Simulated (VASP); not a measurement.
Si14C13 (a cell with a defect), 54 atoms in the cell. The cell holds a defect, 54 atoms: a = 9.245 Å, b = 9.245 Å, c = 9.245 Å, α = 60.00°, β = 60.00°, γ = 60.00°. 

```yaml
Program: VASP 6.6.1
Task: relaxation of the atoms
Functional: PBE
Potentials_or_basis: VASP PAW PBE potentials, release 64 (Si, C)
Cutoff: 520 eV
k_mesh: 3 × 3 × 3
Occupations: fermi-dirac, width 0.01 eV
Spin: no spin polarisation
Dipole_correction: no
Further_INCAR_settings: LREAL = Auto; ALGO = Normal; EDIFF = 1e-07; IBRION = 2; EDIFFG = -0.03; NSW = 60
```

Potentials or basis: VASP PAW PBE potentials, release 64 (Si, C).

Run with:

```sh
$ cat potpaw_PBE.64/Si/POTCAR potpaw_PBE.64/C/POTCAR > POTCAR
$ mpirun -np 1 vasp_std > vasp.out
```

Hardware: 1 × NVIDIA H100 80GB with 1 thread of AMD EPYC 7R13 Processor (Zen 3) (shared host).

**Question.** How long does it take, and how much memory?

**Answer.** Run time: 11 min on 1 × NVIDIA H100 80GB with 1 thread of AMD EPYC 7R13 Processor (Zen 3), with other jobs on the host, peak memory 1.7 GiB. Counts: scf iterations 92, k points 4, ion steps 9.
